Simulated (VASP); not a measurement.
The system is CuO.

```
Cu O
1.0
     2.87950    0.00000    0.00000
     0.03907    2.87928    0.00000
     0.01750    0.01724    5.17634
Cu O
2 2
Direct
  0.00000 0.50000 0.00000
  0.50000 0.00000 0.50000
  0.99842 0.00167 0.74989
  0.00158 0.99833 0.25011
```

| Quantity | Value |
| --- | --- |
| Program | VASP 6.6.1 |
| Task | relaxation of cell and atoms |
| Functional | PBEsol |
| Potentials or basis | VASP PAW PBE potentials, release 64 (Cu, O) |
| Cutoff | 600 eV |
| k mesh | 9 × 9 × 5 |
| Occupations | fermi-dirac, width 0.05 eV |
| Spin | no spin polarisation |
| Hubbard terms | Cu d U = 5.3 eV |

At the start: pressure -5.1 GPa; volume 10.73 Å³/atom.

**Question.** How do energy, volume and symmetry change on relaxing?

**Answer.** Over 9 steps the energy falls by 6.5 meV/atom and the volume is 10.43 Å³/atom (-2.8 %); space group P4_2/mmc (No. 131, to 0.1 Å) before and after.

Step by step:
| step | energy change (eV) | largest force (eV/Å) | pressure (GPa) | volume (Å³) |
| --- | --- | --- | --- | --- |
| 1 | 0.0000 | 0.0104 | -5.09 | 42.92 |
| 2 | -0.0164 | 0.0031 | 3.63 | 40.83 |
| 3 | -0.0255 | 0.0060 | 0.12 | 41.59 |
| 4 | -0.0255 | 0.0059 | 0.30 | 41.56 |
| 5 | -0.0258 | 0.0019 | 0.24 | 41.61 |
| 6 | -0.0260 | 0.0052 | 0.10 | 41.68 |
| 7 | -0.0260 | 0.0047 | 0.16 | 41.68 |
| 8 | -0.0260 | 0.0010 | -0.17 | 41.75 |
| 9 | -0.0261 | 0.0029 | 0.05 | 41.71 |

Final structure:
```
CELL_PARAMETERS angstrom
2.86733 -0.00088 -0.00006
0.03803 2.86677 0.00018
0.01730 0.01748 5.07382
ATOMIC_POSITIONS crystal
Cu 0.00000 0.50000 0.00000
Cu 0.50000 0.00000 0.50000
O 0.99853 0.00152 0.75003
O 0.00147 0.99848 0.24997
```

Caveat: the PAW data sets were made with another functional, which shifts forces and pressure a little; U without spin polarisation on a metal has little footing.

Run time: the PBEsol+U cell relaxation behind this (4 atoms in its input) needed 24 min of wall time on one MPI rank of virtual AMD Turin. The command was `mpirun -np 1 vasp_std > vasp.out`. The host was shared with other jobs, which can slow a run.
